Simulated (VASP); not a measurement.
# PbI2 (P-3m1) in VASP: single point with PBE

Aim: the single point of PbI2 with PBE.

Everything below comes from runs of VASP 6.6.1. Logs are shortened: lines on timing, memory, paths and dates and some standing lists are left out, and cuts for length are marked.

## Step 1: The cell of the first run

Symmetry: P-3m1, No. 164, trigonal system. Conventional cell: a = 4.555 Å, b = 4.555 Å, c = 6.977 Å, α = 90.00°, β = 90.00°, γ = 120.00°. Within 4.2 Å of Pb (site symmetry -3m) lie 6 I at 3.21 Å. Within 4.3 Å of I (site symmetry 3m) lie 3 Pb at 3.21 Å and 3 I at 4.20 Å.

## Step 2: Single point, PBE

Contents of INCAR:

```
ALGO = Normal ; EDIFF = 1E-6
ENCUT = 500 ; GGA = PE
GGA_COMPAT = F ; ISIF = 2
ISMEAR = 0 ; LASPH = T
LCHARG = F ; LREAL = F
LWAVE = F ; NBANDS = 21
NELM = 120 ; PREC = Accurate
SIGMA = 0.01
```

Contents of KPOINTS:

```
k-points
0
Gamma
  3 3 2
```

Contents of POSCAR:

```
PbI2
1.0
    4.5550000000      0.0000000000      0.0000000000
   -2.2775000000      3.9447457142      0.0000000000
    0.0000000000      0.0000000000      6.9770000000
Pb I
1 2
Direct
    0.0000000000      0.0000000000      0.0000000000
    0.3333330000      0.6666670000      0.2650000000
    0.6666670000      0.3333330000      0.7350000000
```

Potentials or basis: VASP PAW PBE potentials, release 64 (Pb_d, I).

The run is started by

```bash
$ cat potpaw_PBE.64/Pb_d/POTCAR potpaw_PBE.64/I/POTCAR > POTCAR
$ mpirun -np 1 vasp_std > vasp.out
```

OUTCAR:

```text
EDIFF = 1E-6
   ENCUT = 500
   GGA = PE
   ISIF = 2
   ISMEAR = 0
   LASPH = T
   LREAL = F
   NELM = 120
   PREC = Accurate

 ion  position               nearest neighbor table
   1  0.000  0.000  0.000-   2 3.21   3 3.21   2 3.21   3 3.21   3 3.21   2 3.21
   2  0.333  0.667  0.265-   1 3.21   1 3.21   1 3.21
   3  0.667  0.333  0.735-   1 3.21   1 3.21   1 3.21

  LATTYP: Found a hexagonal cell.
 ALAT       =     4.5550000000
 C/A-ratio  =     1.5317233809

  Lattice vectors:

 A1 = (   4.5550000000,   0.0000000000,   0.0000000000)
 A2 = (  -2.2775000000,   3.9447457142,   0.0000000000)
 A3 = (   0.0000000000,   0.0000000000,   6.9770000000)

Analysis of symmetry for initial positions (statically):
=====================================================================
 Subroutine PRICEL returns:
 Original cell was already a primitive cell.

 Routine SETGRP: Setting up the symmetry group for a
 hexagonal supercell.

 Subroutine GETGRP returns: Found 12 space group operations
 (whereof 12 operations were pure point group operations)
 out of a pool of 24 trial point group operations.

The static configuration has the point symmetry D_3d.

Analysis of symmetry for dynamics (positions and initial velocities):
=====================================================================
 Subroutine PRICEL returns:
 Original cell was already a primitive cell.

 Routine SETGRP: Setting up the symmetry group for a
 hexagonal supercell.

 Subroutine GETGRP returns: Found 12 space group operations
 (whereof 12 operations were pure point group operations)
 out of a pool of 24 trial point group operations.

The dynamic configuration has the point symmetry D_3d.

 Subroutine INISYM returns: Found 12 space group operations
 (whereof 12 operations are pure point group operations),
 and found     1 'primitive' translations

----------------------------------------------------------------------------------------

                                     Primitive cell

  volume of cell :     125.3649

  direct lattice vectors                    reciprocal lattice vectors
     4.555000000  0.000000000  0.000000000     0.219538968  0.126750882  0.000000000
    -2.277500000  3.944745714  0.000000000     0.000000000  0.253501765  0.000000000
     0.000000000  0.000000000  6.977000000     0.000000000  0.000000000  0.143328078

  length of vectors
[... 63 lines left out ...]
   ENCUT  =  500.0 eV  36.75 Ry    6.06 a.u.   8.30  8.30 12.72*2*pi/ulx,y,z
   NELM   =    120;   NELMIN=  2; NELMDL= -5     # of ELM steps
   EDIFF  = 0.1E-05   stopping-criterion for ELM
   LREAL  =      F    real-space projection
   EDIFFG = 0.1E-04   stopping-criterion for IOM
   NSW    =      0    number of steps for IOM
   IBRION =     -1    ionic relax: 0-MD 1-quasi-New 2-CG
   NFREE  =      0    steps in history (QN), initial steepest desc. (CG)
   ISIF   =      2    stress and relaxation
   ISYM   =      2    0-nonsym 1-usesym 2-fastsym
   POTIM  = 0.5000    time-step for ionic-motion
   TEBEG  =    0.0;   TEEND  =   0.0 temperature during run
   PSTRESS=    0.0 pullay stress
   NELECT =      28.0000    total number of electrons
   NUPDOWN=      -1.0000    fix difference up-down
   EMIN   =  10.00;   EMAX   =-10.00  energy-range for DOS
   EFERMI =   0.00;   METHOD = LEGACY
   ISMEAR =     0;   SIGMA  =   0.01  broadening in eV -4-tet -1-fermi 0-gaus
   EFERMI_NEDOS =   21; number of points for ismear=-14 and -15
   IALGO  =     38    algorithm
   IMIX   =      4    mixing-type and parameters
     AMIX     =   0.40;   BMIX     =  1.00
     AMIX_MAG =   1.60;   BMIX_MAG =  1.00
  volume/ion in A,a.u.               =      41.79       282.00
  Fermi-wavevector in a.u.,A,eV,Ry     =   0.993273  1.877015 13.423400  0.986592
  Thomas-Fermi vector in A             =   2.125144
   LORBIT       =      0    0 simple, 1 ext, 2 COOP (PROOUT), +10 PAW based schemes
   GGA     = PE    functional components
   LHFCALC =     F    Hartree Fock is set to
   AEXX    =    0.0000 exact exchange contribution
   IVDW    =     0    specifies the selected vdW correction
   LEPSILON=     F    determine dielectric tensor
   LRPA    =     F    only Hartree local field effects (RPA)
 non-spin polarized calculation
 Gauss-broadening in eV      SIGMA  =   0.01
  energy-cutoff  :      500.00
  volume of cell :      125.36
 maximum number of plane-waves:      3199
 NGX is ok and might be reduce to    36
   NGX = 17   NGY = 17   NGZ = 25

 number of electron      28.0000001 magnetization

 Free energy of the ion-electron system (eV)
  ---------------------------------------------------
  ext. energy  EPLUGINS =         0.00000000
  ---------------------------------------------------
  free energy    TOTEN  =        -8.53539073 eV

  energy without entropy =       -8.53539073  energy(sigma->0) =       -8.53539073

 E-fermi :   2.8070     XC(G=0):  -8.1272

 val. band max:        2.6837639322   @ k =   0.0000   0.0000   0.5000
 cond. band min:       4.8977671949   @ k =   0.0000   0.0000   0.5000
 fundamental gap:      2.2140032627
 Fermi energy:         2.8070428803

 k-point     1 :       0.0000    0.0000    0.0000
  band No.  band energies     occupation
      1     -13.4380      2.00000
      2     -13.4380      2.00000
      3     -13.4288      2.00000
      4     -13.4167      2.00000
      5     -13.4167      2.00000
      6      -9.5385      2.00000
[... 133 lines left out ...]
     20      10.3872      0.00000
     21      10.7928      0.00000

------------------------ aborting loop because EDIFF is reached ----------------------------------------

  FORCE on cell =-STRESS in cart. coord.  units (eV):
  Direction    XX          YY          ZZ          XY          YZ          ZX
  --------------------------------------------------------------------------------------
  -------------------------------------------------------------------------------------
  Total        1.4363910      1.4363910      1.4408854     -0.0000000      0.0000000     -0.0000000
  in kB       18.3572300     18.3572300     18.4146690     -0.0000000      0.0000000     -0.0000000
  external PRESSURE =      18.3763763 kB  Pullay stress =       0.0000000 kB

 VOLUME and BASIS-vectors are now :
 -----------------------------------------------------------------------------
  energy-cutoff  :      500.00
  volume of cell :      125.36
      direct lattice vectors                 reciprocal lattice vectors
     4.555000000  0.000000000  0.000000000     0.219538968  0.126750882  0.000000000
    -2.277500000  3.944745714  0.000000000     0.000000000  0.253501765  0.000000000
     0.000000000  0.000000000  6.977000000     0.000000000  0.000000000  0.143328078

 POSITION                                       TOTAL-FORCE (eV/Angst)
 -----------------------------------------------------------------------------------
      0.00000      0.00000      0.00000         0.000000      0.000000      0.000000
     -0.00000      2.62983      1.84891        -0.000000      0.000000      0.129596
      2.27750      1.31491      5.12809         0.000000     -0.000000     -0.129596
 -----------------------------------------------------------------------------------
    total drift:                                0.000000      0.000000      0.000000

  FREE ENERGIE OF THE ION-ELECTRON SYSTEM (eV)
  ---------------------------------------------------
  free  energy   TOTEN  =        -8.5353907318 eV

  energy  without entropy=       -8.5353907318  energy(sigma->0) =       -8.53539073
```

OSZICAR:

```text
N       E                     dE             d eps       ncg     rms          rms(c)
DAV:   1     0.231945226107E+03    0.23195E+03   -0.11615E+04   252   0.114E+03
DAV:   2     0.148489522400E+02   -0.21710E+03   -0.20659E+03   278   0.287E+02
DAV:   3    -0.766761783510E+01   -0.22517E+02   -0.22085E+02   331   0.101E+02
DAV:   4    -0.867779929882E+01   -0.10102E+01   -0.10089E+01   324   0.240E+01
DAV:   5    -0.870865712181E+01   -0.30858E-01   -0.30855E-01   340   0.395E+00    0.360E+00
DAV:   6    -0.853649780280E+01    0.17216E+00   -0.40863E-01   340   0.420E+00    0.243E+00
DAV:   7    -0.853279181142E+01    0.37060E-02   -0.16907E-01   326   0.194E+00    0.107E+00
DAV:   8    -0.853504708143E+01   -0.22553E-02   -0.21071E-02   287   0.125E+00    0.236E-01
DAV:   9    -0.853524876154E+01   -0.20168E-03   -0.21553E-03   308   0.359E-01    0.994E-02
DAV:  10    -0.853537198265E+01   -0.12322E-03   -0.33138E-04   282   0.131E-01    0.241E-02
DAV:  11    -0.853538958980E+01   -0.17607E-04   -0.48147E-05   334   0.391E-02    0.152E-02
DAV:  12    -0.853539068468E+01   -0.10949E-05   -0.86286E-06   272   0.164E-02    0.256E-03
DAV:  13    -0.853539073181E+01   -0.47133E-07   -0.64242E-07   212   0.486E-03
   1 F= -.85353907E+01 E0= -.85353907E+01  d E =-.311447E-69
```

It took 12 s on 1 thread of Intel Xeon 6975P-C (Granite Rapids), shared host; peak memory 0.24 GiB.

What came out:

```
Free energy            : -8.5354 eV
Pressure               : 1.8 GPa
Largest force          : 0.130 eV/Å
Band gap on the k mesh : 2.21 eV
```

Forces in eV/Å, atoms in the order of the input:
```
Pb   0.000  0.000  0.000
I    0.000  0.000  0.130
I    0.000  0.000 -0.130
```

Levels at points of the mesh, in eV from the valence-band top:
```tsv
k point	band 11	band 12	band 13	band 14	band 15	band 16	band 17	band 18
(0.00, 0.00, 0.00)	-1.02	-0.93	-0.93	-0.71	2.45	3.36	3.36	6.41
(0.00, 0.00, 0.50)	-1.16	-0.75	-0.75	0.00	2.21	3.17	3.17	6.41
```

Caveat: the k points lie up to 0.53 Å⁻¹ apart; spin-orbit coupling is left out, which moves the levels of the heavy elements; an odd mesh through Γ misses points on the zone boundary, where band edges can lie; this functional lacks dispersion, which binds the layers, so the pressure and a relaxed spacing across them are unreliable.
